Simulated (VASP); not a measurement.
Input of a VASP 6.6.1 run:

File INCAR:

```
PREC = Accurate
ENCUT = 500
EDIFF = 1E-6
ISMEAR = 0
SIGMA = 0.2
LREAL = False
LASPH = True
NELM = 120
ALGO = Normal
ISIF = 2
LWAVE = False
LCHARG = False
GGA = PE
NBANDS = 36
GGA_COMPAT = False
```

File KPOINTS:

```
regular mesh
0
Gamma
  6 6 2
```

Contents of POSCAR:

```
Hf2Br
1.0
    3.3523866628      0.0000000000      0.0000000000
   -1.6761933314      2.9032520133      0.0000000000
    0.0000000000      0.0000000000     15.3116577034
Hf Br
4 2
Direct
    0.0000000000      0.0000000000      0.2424822277
    0.3333333333      0.6666666667      0.0858775439
    0.0000000000      0.0000000000      0.7575177723
    0.6666666667      0.3333333333      0.9141224561
    0.6666666667      0.3333333333      0.3700717120
    0.3333333333      0.6666666667      0.6299282880
```

Potentials or basis: VASP PAW PBE potentials, release 64 (Hf_pv, Br).

Launch:

```bash
$ cat potpaw_PBE.64/Hf_pv/POTCAR potpaw_PBE.64/Br/POTCAR > POTCAR
$ mpirun -np 1 vasp_std > vasp.out
```

Task: Estimate the largest force.

Result: 0.052 eV/Å.

Task: What does it give for the band gap on the k mesh?

Result: Zero (bands 27 and 28 overlap by 1.07 eV).

Task: Predict the pressure.

Result: -0.2 GPa.

Stress tensor (GPa, compression positive):
```
-0.15  0.00  0.00
 0.00 -0.15  0.00
 0.00  0.00 -0.37
```

Caveat: the k points lie up to 0.36 Å⁻¹ apart, too coarse for converged energies and pressures of a metal; spin-orbit coupling is left out, which moves the levels of the heavy elements; this functional lacks dispersion, which binds layers or chains, so the pressure and a relaxed spacing across them are unreliable.

Run time: the PBE single point behind this (6 atoms in its input) took 73 s (wall time) on one MPI rank of Intel Xeon (Emerald Rapids). The host was shared with other jobs, which can slow a run.
